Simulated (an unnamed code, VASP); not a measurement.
**ZnSe in VASP and in the unnamed code**

```
CELL_PARAMETERS angstrom
0.00000 2.83242 2.80240
2.83242 0.00000 2.80240
2.83242 2.83242 0.00000
ATOMIC_POSITIONS crystal
Zn 0.00000 0.00000 0.00000
Se 0.25000 0.25000 0.25000
```

Change from the starting cell: uniaxial_z strain -1.1%.

Alike in both runs: task single point; functional HSE06; k mesh 6 × 6 × 6; no spin polarisation.

|  | VASP | unnamed code |
| --- | --- | --- |
| version | VASP 6.6.1 | unnamed code |
| potentials or method | VASP PAW PBE potentials, release 64 (Zn, Se) | plane waves, PAW |
| plane-wave cutoff (eV) | 520 | 420 |
| occupations | gaussian, width 0.01 eV | fixed |
| valence electrons in the cell | 18 | 28 |

```tsv
	VASP	unnamed code	unnamed code less VASP
gap on the k mesh at the Fermi level (eV)	2.43	2.44	+0.010
pressure (GPa)	2.0	2.0	0.00
traceless stress, the component that is largest in VASP (GPa)	0.25	0.25	-0.001
```

VASP's potentials hold 18 valence electrons a cell and the unnamed code's 28, so a difference there can come from the potentials and not from the codes. The unnamed code's warnings: stress exchange threshold loose, stress scf threshold loose.
